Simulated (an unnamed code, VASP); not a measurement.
**Two plane-wave programs on ZrO2**

```
CELL_PARAMETERS angstrom
0.00000 2.56193 2.56193
2.56193 0.00000 2.56193
2.56193 2.56193 0.00000
ATOMIC_POSITIONS crystal
Zr 0.00000 0.00000 0.00000
O 0.75000 0.75000 0.75000
O 0.25000 0.25000 0.25000
```

Alike in both runs: task single point; functional PBEsol; k mesh 9 × 9 × 9; occupations fermi-dirac, width 0.05 eV; no spin polarisation.

```csv
,VASP,unnamed code
version,VASP 6.6.1,unnamed code
potentials or method,"VASP PAW PBE potentials, release 64 (Zr_sv, O)",unnamed-code PAW
plane-wave cutoff (eV),600,420
valence electrons in the cell,24,24
```

|  | VASP | unnamed code | unnamed code less VASP |
| --- | --- | --- | --- |
| gap on the k mesh at the Fermi level (eV) | 3.28 | 3.28 | +0.005 |
| least direct gap on the mesh (eV) | 3.76 | 3.77 | +0.005 |
| pressure (GPa) | -8.1 | -8.3 | -0.20 |

VASP's potentials were made for PBE, not for PBEsol. With one functional, cell and mesh, what is left measures potentials, basis and numerics.

Noted on the unnamed code's run: odd divisions of the mesh miss points on the zone boundary, where band edges often lie, so the gap on the mesh can be too wide.

Run times:

- unnamed code: 1.2 s of wall time on 2 threads of an AMD EPYC 7R43 (Zen 3), started by `dft run input.yaml --threads 2 --pin off --max-ram 5632MiB --backend cpu --events-out ev --progress --plain --runs-dir out`.

Each run was timed once on a shared host, so it is rough. A time includes anything else that the run computed. The unnamed code was a development build.
